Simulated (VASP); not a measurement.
Input of a VASP 6.6.1 run:

Contents of INCAR:

```
SYSTEM = Te2Mo
ALGO = Normal
DIPOL = 0.5 0.5 0.284
EDIFF = 1E-6
ENCUT = 400
GGA = PS
GGA_COMPAT = .False.
IDIPOL = 3
ISIF = 2
ISMEAR = 0
IVDW = 12
LASPH = .True.
LCHARG = .False.
LDIPOL = .True.
LREAL = .False.
LWAVE = .False.
NBANDS = 20
NELM = 120
NELMDL = -8
PREC = Accurate
SIGMA = 0.03
```

KPOINTS

```
k-points
0
Gamma
  12 12 1
  0 0 0
```

The input POSCAR:

```
Te2Mo
1.0
    3.4439767797      0.0000000000      0.0000000000
   -1.7219883898      2.9825713812      0.0000000000
    0.0000000000      0.0000000000     31.0400000020
Te Mo
2 1
Direct
    0.6666666667      0.3333333333      0.2253270904
    0.6666666667      0.3333333333      0.3423275487
    0.3333333333      0.6666666667      0.2838273196
```

Potentials or basis: VASP PAW PBE potentials, release 64 (Te, Mo_sv).

The run is started by

```console
$ cat potpaw_PBE.64/Te/POTCAR potpaw_PBE.64/Mo_sv/POTCAR > POTCAR
$ mpirun -np 1 vasp_std > vasp.out
```

Question: Estimate the largest force.

Answer: 0.032 eV/Å.

Question: What does it give for the band gap on the k mesh?

Answer: 1.27 eV (least direct gap 1.32 eV).

Question: What does it give for the dispersion energy per atom?

Answer: -0.360 eV.

Forces in eV/Å, atoms in the order of the input:
```
Te   0.000  0.000 -0.032
Te   0.000  0.000  0.032
Mo   0.000  0.000  0.000
```

Caveat: the PAW data sets were made with another functional, which shifts forces and pressure a little; spin-orbit coupling is left out, which moves the levels of the heavy elements.

Timing: the PBEsol+D3(BJ) single point behind this (3 atoms in its input) took 2.1 min of wall time on one MPI rank of Intel Xeon (Emerald Rapids). The host was shared, so the time is rough.
